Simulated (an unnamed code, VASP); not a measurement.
One calculation of Al, two programs

```
Al
1.0
     4.49160    0.00000    0.00000
    -2.24580    3.88984    0.00000
     0.00000    0.00000    2.72260
Al
2
Direct
  0.33333 0.66667 0.00000
  0.66667 0.33333 0.00000
```

Alike in both runs: task relaxation of cell and atoms; functional PBEsol-based global hybrid with a share of 0.25 of exact exchange; k mesh 4 × 4 × 5; occupations fermi-dirac, width 0.05 eV; no spin polarisation.

|  | VASP | unnamed code |
| --- | --- | --- |
| version | VASP 6.6.1 | unnamed code |
| potentials or method | VASP PAW PBE potentials, release 64 (Al) | unnamed-code PAW |
| plane-wave cutoff (eV) | 500 | 420 |
| valence electrons in the cell | 6 | 6 |

VASP gave:

```
gap on the k mesh at the Fermi level, each at its own relaxed structure (eV)  : none
relaxed volume (Å³/atom)                                                      : 24.22
relaxed length of the cell vector where the two differ most in proportion (Å) : 2.820
```

**Question.** Which values does the unnamed code return?

**Answer.** gap on the k mesh at the Fermi level, each at its own relaxed structure (eV): none; relaxed volume (Å³/atom): 24.41; relaxed length of the cell vector where the two differ most in proportion (Å): 2.767.

VASP's potentials were made for PBE, not for PBEsol-based global hybrid. A gap of «none» marks a metal or a gap that the smearing closes.

The k mesh is coarse, so the values compare programs but aren't converged. Noted on the unnamed code's run: the plane-wave basis is chosen anew once the cell has moved, so the energies of steps on either side of that aren't comparable.

Cost of the runs:

- unnamed code: 33 s of wall time on 1 NVIDIA H100 GPU, with 2 threads of an AMD EPYC 7R13 (Zen 3).

Each run was timed once on a shared host, so it is rough. The unnamed code's time covers its whole relaxation, of 5 steps. The unnamed code was a development build.
